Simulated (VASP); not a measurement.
Runs of VASP 6.6.1 on Ta4O. The structure is tetragonal, space group P4/mmm (No. 123). The conventional cell has a = 3.257 Å, b = 3.257 Å, c = 7.409 Å, α = 90.00°, β = 90.00°, γ = 90.00°. Ta (site symmetry 4/mmm) has 4 O at 2.30 Å and 12 Ta at 3.12 to 3.26 Å within 3.3 Å. Within 2.9 Å of Ta (site symmetry 4mm) lie 1 O at 2.10 Å and 4 Ta at 2.81 Å. Within 3.8 Å of Ta (site symmetry 4/mmm) lie 14 Ta at 2.81 to 3.70 Å. O (site symmetry 4/mmm) has 6 Ta at 2.10 to 2.30 Å within 2.8 Å. 

| k mesh | smearing | gap on the mesh (eV) | pressure (GPa) | largest force (eV/Å) |
| --- | --- | --- | --- | --- |
| 12 × 12 × 6 | gaussian 0.01 eV | none | -7.9 | 0.04 |
| 12 × 12 × 6 | gaussian 0.3 eV | none | -7.7 | 0.06 |
| 10 × 10 × 6 | gaussian 0.1 eV | none | (a) | 0.06 |
| 12 × 12 × 6 | gaussian 0.1 eV | none | -7.9 | 0.06 |
| 12 × 12 × 6 | fermi-dirac 0.01 eV | none | -7.9 | 0.05 |

Alike in all rows: task single point; level PBEsol; potentials or basis VASP PAW PBE potentials, release 64 (Ta_pv, O); no spin polarisation; cell as given; cutoff (eV) 520.

Question: Fill in the values left out.

Answer: (a) -7.8.

Caveats: the cell stands under tension; the PAW data sets were made with another functional, which shifts forces and pressure a little; spin-orbit coupling is left out, which moves the levels of the heavy elements; so wide a smearing shifts energies and pressures (at least some runs).

A k mesh can miss the band edges, and the runs leave out spin-orbit coupling on Ta.

A gap of «none» marks levels without a gap at the run's occupations.

Cost: 4 timed runs behind this (PBEsol single point; inputs of 5 atoms) took 77 s to 1.7 min of wall time each, on one MPI rank of AMD EPYC 9R45 (Zen 5). Launch command: `mpirun -np 1 vasp_std > vasp.out`. The hosts were shared with other jobs.
